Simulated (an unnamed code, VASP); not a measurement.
**One calculation of Hf7S, two programs**

The input INCAR:

```
SYSTEM = Hf7S
ALGO = Normal
EDIFF = 1E-7
EDIFFG = -0.08
ENCUT = 600
GGA = PE
IBRION = 2
ISIF = 3
ISMEAR = 0
LASPH = .True.
LCHARG = .False.
LREAL = .False.
LWAVE = .False.
NELM = 80
NSW = 36
PREC = Accurate
SIGMA = 0.2
```

KPOINTS

```
k-points
0
Gamma
  3 3 3
  0 0 0
```

Contents of POSCAR:

```
Hf7S
1.0
    5.5291912700      0.0000000000      0.0000000000
    0.0000000000      5.5291912700      0.0000000000
    0.0000000000      0.0000000000      5.5291912700
Hf S
7 1
Direct
    0.7673035900      0.5000000000      0.0000000000
    0.2326964100      0.5000000000      0.0000000000
    0.0000000000      0.7673035900      0.5000000000
    0.0000000000      0.2326964100      0.5000000000
    0.5000000000      0.0000000000      0.7673035900
    0.5000000000      0.0000000000      0.2326964100
    0.0000000000      0.0000000000      0.0000000000
    0.5000000000      0.5000000000      0.5000000000
```

Input for the unnamed code:

```yaml
crystal:
  lattice:
    - [5.52919127, 0.0, 0.0]
    - [0.0, 5.52919127, 0.0]
    - [0.0, 0.0, 5.52919127]
  atoms:
    - { symbol: Hf, position: [0.76730359, 0.5, 0.0] }
    - { symbol: Hf, position: [0.23269641, 0.5, 0.0] }
    - { symbol: Hf, position: [0.0, 0.76730359, 0.5] }
    - { symbol: Hf, position: [0.0, 0.23269641, 0.5] }
    - { symbol: Hf, position: [0.5, 0.0, 0.76730359] }
    - { symbol: Hf, position: [0.5, 0.0, 0.23269641] }
    - { symbol: Hf, position: [0.0, 0.0, 0.0] }
    - { symbol: S, position: [0.5, 0.5, 0.5] }
basis:
  ecutwfc: 420
kpoints:
  mp_grid: { grid: [3, 3, 3] }
hamiltonian:
  xc: pbe
scf:
  occupations: { method: gaussian, width: 0.2 }
  lower_state_search: "off"
output:
  forces: true
  stress: true
  eigenvalues: true
relax:
  adjacent_minimum: "off"
  f_tol: 0.08
  max_steps: 16
  cell: { stress_tol: 0.8 }
```

Alike in both runs: task relaxation of cell and atoms; functional PBE; k mesh 3 × 3 × 3; occupations gaussian, width 0.2 eV; no spin polarisation.

|  | VASP | unnamed code |
| --- | --- | --- |
| version | VASP 6.6.1 | unnamed code |
| potentials or method | VASP PAW PBE potentials, release 64 (Hf_pv, S) | scalar-relativistic, plane waves, PAW |
| plane-wave cutoff (eV) | 600 | 420 |
| valence electrons in the cell | 76 | 188 |

VASP gave:

* gap on the k mesh at the Fermi level, each at its own relaxed structure (eV): none
* relaxed volume (Å³/atom): 21.22
* relaxed length of the cell vector where the two differ most in proportion (Å): 5.537

Problem. Estimate the unnamed code's values.

Solution. gap on the k mesh at the Fermi level, each at its own relaxed structure (eV): none; relaxed volume (Å³/atom): 21.30; relaxed length of the cell vector where the two differ most in proportion (Å): 5.544.

A gap of «none» marks a metal or a gap that the smearing closes. VASP's potentials hold 76 valence electrons a cell and the unnamed code's 188, so a difference there can come from the potentials and not from the codes.

The k mesh is coarse, so the values compare programs but aren't converged. Spin-orbit coupling is off throughout.

How long it took:

|  | unnamed code | VASP |
| --- | --- | --- |
| wall time | 19 s | not given |
| run on | 1 thread | 1 core |
| processor | Intel Xeon 6975P-C (Granite Rapids) | Intel Xeon Platinum 8488C (Sapphire Rapids) |
| launch command | `dft run input.yaml --threads 1 --pin off --max-ram 2560MiB --backend cpu --events-out ev --progress --plain --runs-dir out` | `mpirun -np 1 vasp_std > vasp.out` |

Each run was timed once on a host shared with other jobs, which can slow it. The unnamed code's time covers its whole relaxation, of 5 steps. The unnamed code was a development build.
